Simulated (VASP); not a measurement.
Crystal: AgAu3.

```
Ag Au
1.0
     4.12163    0.00000    0.00000
     0.00000    4.12163    0.00000
     0.00000    0.00000    4.12163
Ag Au
1 3
Cartesian
  2.0608 2.0608 2.0608
  2.0608 0.0000 0.0000
  0.0000 2.0608 0.0000
  0.0000 0.0000 2.0608
```

| Property | Result |
| --- | --- |
| Program | VASP 6.6.1 |
| Task | relaxation of volume and atoms at fixed shape |
| Functional | LDA |
| Potentials or basis | VASP PAW LDA potentials, release 64 (Ag, Au) |
| Cutoff | 500 eV |
| k mesh | 6 × 6 × 6 |
| Occupations | methfessel-paxton, width 0.05 eV |
| Spin | no spin polarisation |

At the start: pressure -9.4 GPa; volume 17.50 Å³/atom.

Q: Where does the relaxation end?

A: Over 4 steps the energy falls by 33.4 meV/atom and the volume is 16.44 Å³/atom (-6.1 %); space group Pm-3m (No. 221, to 0.1 Å) before and after.

The path:
```csv
step,energy change (eV),largest force (eV/Å),pressure (GPa),volume (Å³)
1,0.0000,0.0000,-9.40,70.02
2,0.1983,0.0000,20.83,60.12
3,-0.1336,0.0000,-0.25,65.86
4,-0.1337,0.0000,-0.04,65.78
```

Final structure:
```
Ag Au
1.0
     4.03673    0.00000    0.00000
     0.00000    4.03673    0.00000
     0.00000    0.00000    4.03673
Ag Au
1 3
Cartesian
  2.0184 2.0184 2.0184
  2.0184 0.0000 0.0000
  0.0000 2.0184 0.0000
  0.0000 0.0000 2.0184
```

Timing: the LDA cell relaxation behind this (4 atoms in its input) took 3.8 min on one MPI rank of Intel Xeon 8481C. Launch command: `mpirun -np 1 vasp_std > vasp.out`. The host was shared, so the time is rough.
